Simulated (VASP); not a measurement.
## CeO2: vibrations by perturbation theory with PBEsol

Crystal: CeO2.

```
CELL_PARAMETERS angstrom
0.00000 2.69903 2.69903
2.69903 0.00000 2.69903
2.69903 2.69903 0.00000
ATOMIC_POSITIONS crystal
Ce 0.00000 0.00000 0.00000
O 0.25000 0.25000 0.25000
O 0.75000 0.75000 0.75000
```

```yaml
Program: VASP 6.6.1
Task: vibrations by perturbation theory
Functional: PBEsol
Potentials_or_basis: VASP PAW PBE potentials, release 64 (Ce, O)
Cutoff: 600 eV
k_mesh: 6 × 6 × 6
Occupations: gaussian, width 0.01 eV
Spin: no spin polarisation
Dipole_correction: no
Further_INCAR_settings: ALGO = Normal; EDIFF = 1e-08; IBRION = 8; NSW = 1
```

- Electronic dielectric tensor (diagonal): 7.82
- Born charges (mean of the diagonal): Ce +5.79; O -2.90 e
- Highest phonon frequency at Γ, LO-TO splitting left out: 434 cm⁻¹

Phonon frequencies in cm⁻¹ (negative: imaginary):
| q point | frequencies |
| --- | --- |
| (0.000, 0.000, 0.000) | -1 -1 -1 279 279 279 434 434 434 |

Electronic dielectric tensor:
```
7.82 0.00 0.00
0.00 7.82 0.00
0.00 0.00 7.82
```

Born effective charge tensors (e):
atom 1, Ce
```
5.79 0.00 0.00
0.00 5.79 0.00
0.00 0.00 5.79
```
atom 2, O
```
-2.90  0.00  0.00
 0.00 -2.90  0.00
 0.00  0.00 -2.90
```
atom 3, O
```
-2.90  0.00  0.00
 0.00 -2.90  0.00
 0.00  0.00 -2.90
```

It took 6.2 min on 1 thread of Intel(R) Xeon(R) 6975P-C (Granite Rapids), with other jobs on the host, peak memory 0.3 GiB.

Caveat: spin-orbit coupling is left out, which moves the levels of the heavy elements; the run has no spin polarisation. Spin polarisation is off, so any magnetic state and its effect on volume and gap are missing.
